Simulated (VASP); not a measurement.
Wanted: the native input for a VASP 6.6.1 run.

```yaml
Task: single point
Functional: r2SCAN
Potentials_or_basis: VASP PAW PBE potentials, release 64 (Mo_sv)
Cutoff: 550 eV
k_mesh: 12 × 12 × 12
Occupations: fermi-dirac, width 0.05 eV
Spin: no spin polarisation
Dipole_correction: no
Further_INCAR_settings: ALGO = Normal; EDIFF = 1e-06; NBANDS = 13
```

Crystal: Mo.

```
CELL_PARAMETERS angstrom
-1.59430 1.59430 1.59430
1.59430 -1.59430 1.59430
1.59430 1.59430 -1.59430
ATOMIC_POSITIONS crystal
Mo 0.00000 0.00000 0.00000
```

The input as run:

POSCAR

```
Mo
1.0
   -1.5942980787      1.5942980787      1.5942980787
    1.5942980787     -1.5942980787      1.5942980787
    1.5942980787      1.5942980787     -1.5942980787
Mo
1
Direct
    0.0000000000      0.0000000000      0.0000000000
```

INCAR.step1

```
SYSTEM = Mo
PREC = Accurate
ENCUT = 550
ISMEAR = -1
SIGMA = 0.05
LREAL = .FALSE.
LASPH = .TRUE.
NELM = 120
NBANDS = 13
GGA = PE
ALGO = Normal
EDIFF = 1E-5
LWAVE = .TRUE.
LCHARG = .FALSE.
GGA_COMPAT = .FALSE.
```

INCAR.step2

```
SYSTEM = Mo
PREC = Accurate
ENCUT = 550
EDIFF = 1E-6
ISMEAR = -1
SIGMA = 0.05
LREAL = .FALSE.
LASPH = .TRUE.
NELM = 120
ALGO = Normal
ISIF = 2
LWAVE = .FALSE.
LCHARG = .TRUE.
METAGGA = R2SCAN
LMIXTAU = .TRUE.
LELF = .TRUE.
LVHAR = .TRUE.
NBANDS = 13
ISTART = 1
GGA_COMPAT = .FALSE.
```

KPOINTS

```
Automatic mesh
0
G
  12 12 12
  0 0 0
```

Potentials or basis: VASP PAW PBE potentials, release 64 (Mo_sv).

Launch:

```sh
$ cat potpaw_PBE.64/Mo_sv/POTCAR > POTCAR
$ cp INCAR.step1 INCAR
$ mpirun -np 1 vasp_std > vasp.out
$ cp INCAR.step2 INCAR
$ mpirun -np 1 vasp_std > vasp.out
```

Results of the run:

| Property | Result |
| --- | --- |
| Pressure | -8.4 GPa |
| Band gap on the k mesh | zero (bands 7 and 8 overlap by 5.29 eV) |

Caveat: the cell stands under tension; the PAW data sets were made with another functional, which shifts forces and pressure a little.

Run time: 22 s on 1 thread of Intel(R) Xeon(R) 6975P-C (Granite Rapids), with other jobs on the host, peak memory 0.15 GiB.
